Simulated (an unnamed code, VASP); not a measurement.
One calculation of Na2Ru, two programs

INCAR

```
SYSTEM = Na2Ru
ALGO     = Normal         ! electronic algorithm
EDIFF    = 1E-6           ! SCF threshold, eV
EDIFFG   = -0.04          ! ionic threshold
ENCUT    = 600            ! plane-wave cutoff, eV
GGA      = PE             ! functional
IBRION   = 2              ! ionic algorithm
ISIF     = 3              ! what is computed and relaxed
ISMEAR   = 0              ! smearing method
LASPH    = .TRUE.         ! aspherical terms in the spheres
LCHARG   = .FALSE.        ! write CHGCAR
LREAL    = .FALSE.        ! projectors in reciprocal space
LWAVE    = .FALSE.        ! write WAVECAR
NELM     = 60             ! most SCF steps
NSW      = 90             ! ionic steps
PREC     = Accurate       ! precision mode
SIGMA    = 0.1            ! smearing width, eV
```

KPOINTS

```
k-points
0
G
  4 4 4
  0 0 0
```

Contents of POSCAR:

```
Na2Ru
1.0
    4.0404059952      0.0000000000      0.0000000000
    0.0000000000      4.0404059952      0.0000000000
    0.0000000000      0.0000000000      6.1648579451
Na Ru
4 2
Direct
    0.0000000000      0.0000000000      0.0000000000
    0.5000000000      0.5000000000      0.0000000000
    0.0000000000      0.5000000000      0.2700000000
    0.5000000000      0.0000000000      0.7300000000
    0.0000000000      0.5000000000      0.7000000000
    0.5000000000      0.0000000000      0.3000000000
```

Input for the unnamed code:

```yaml
crystal:
  lattice:
    - [4.0404059952, 0.0, 0.0]
    - [0.0, 4.0404059952, 0.0]
    - [0.0, 0.0, 6.1648579451]
  atoms:
    - { symbol: Na, position: [0.0, 0.0, 0.0] }
    - { symbol: Na, position: [0.5, 0.5, 0.0] }
    - { symbol: Na, position: [0.0, 0.5, 0.27] }
    - { symbol: Na, position: [0.5, 0.0, 0.73] }
    - { symbol: Ru, position: [0.0, 0.5, 0.7] }
    - { symbol: Ru, position: [0.5, 0.0, 0.3] }
basis:
  ecutwfc: 420
kpoints:
  mp_grid: { grid: [4, 4, 4] }
hamiltonian:
  xc: pbe
scf:
  occupations: { method: gaussian, width: 0.1 }
  lower_state_search: "off"
output:
  forces: true
  stress: true
  eigenvalues: true
relax:
  adjacent_minimum: "off"
  f_tol: 0.04
  max_steps: 70
  cell: { stress_tol: 0.4 }
```

Alike in both runs: task relaxation of cell and atoms; functional PBE; k mesh 4 × 4 × 4; occupations gaussian, width 0.1 eV; no spin polarisation.

```csv
,VASP,unnamed code
version,VASP 6.6.1,unnamed code
potentials or method,"VASP PAW PBE potentials, release 64 (Na_pv, Ru_pv), cutoff 600 eV","scalar-relativistic, plane waves, PAW"
valence electrons in the cell,56,68
```

VASP gave:

```
gap on the k mesh at the Fermi level, each at its own relaxed structure (eV) : none
relaxed volume (Å³/atom)                                                     : 21.61
relaxed length of the cell vector where the two differ most in proportion (Å)              : 10.409
```

**Question.** Which values does the unnamed code return?

**Answer.** gap on the k mesh at the Fermi level, each at its own relaxed structure (eV): none; relaxed volume (Å³/atom): 24.12; relaxed length of the cell vector where the two differ most in proportion (Å): 11.864.

A gap of «none» marks a metal or a gap that the smearing closes. One of these differences is far larger than is usual between the two programs; its cause wasn't traced. VASP's potentials hold 56 valence electrons a cell and the unnamed code's 68, so a difference there can come from the potentials and not from the codes.

The k mesh is coarse, so the values compare programs but aren't converged. Noted on VASP's run: the volume moved by over 15 %.

Cost of the runs:

|  | unnamed code | VASP |
| --- | --- | --- |
| wall time | 146 s | not given |
| run on | 1 thread | 1 core |
| processor | Intel Xeon 6975P-C (Granite Rapids) | Intel Xeon 6975P-C (Granite Rapids) |
| launch command | `dft run input.yaml --threads 1 --pin off --max-ram 2560MiB --backend cpu --events-out ev --progress --plain --runs-dir out` | `mpirun -np 1 vasp_std > vasp.out` |

Each time is that of a single run on a host shared with other jobs, which can slow it. The unnamed code's time covers its whole relaxation, of 30 steps. The unnamed code was a development build. These times show the scale of the cost.
